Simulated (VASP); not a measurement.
ZnSe: vibrations by perturbation theory with PBE

The system is ZnSe.

```
Zn Se
1.0
     0.00000    2.83380    2.83380
     2.83380    0.00000    2.83380
     2.83380    2.83380    0.00000
Zn Se
1 1
Cartesian
  0.0000 0.0000 0.0000
  1.4169 1.4169 1.4169
```

```json
{
 "Program": "VASP 6.6.1",
 "Task": "vibrations by perturbation theory",
 "Functional": "PBE",
 "Potentials or basis": "VASP PAW PBE potentials, release 64 (Zn, Se)",
 "Cutoff": "500 eV",
 "k mesh": "6 × 6 × 6",
 "Occupations": "gaussian, width 0.01 eV",
 "Spin": "no spin polarisation",
 "Dipole correction": "no",
 "Further INCAR settings": "ALGO = Normal; EDIFF = 1e-08; NBANDS = 16; IBRION = 8; NSW = 1"
}
```

```json
{
  "Electronic dielectric tensor (diagonal)": "8.96",
  "Born charges (mean of the diagonal)": "Zn +2.19; Se -2.19 e",
  "Highest phonon frequency at Γ, LO-TO splitting left out": "209 cm⁻¹"
}
```

Phonon frequencies in cm⁻¹ (negative: imaginary):
| q point | frequencies |
| --- | --- |
| (0.000, 0.000, 0.000) | -1 -1 -1 209 209 209 |

Electronic dielectric tensor:
```
8.96 0.00 0.00
0.00 8.96 0.00
0.00 0.00 8.96
```

Born effective charge tensors (e):
atom 1, Zn
```
2.19 0.00 0.00
0.00 2.19 0.00
0.00 0.00 2.19
```
atom 2, Se
```
-2.19  0.00  0.00
 0.00 -2.19  0.00
 0.00  0.00 -2.19
```

Wall time 5.5 min on 1 thread of AMD EPYC (Zen 3), on a shared host, peak memory 0.21 GiB.

Caveat: the cell stands under pressure or tension, which shifts response properties.
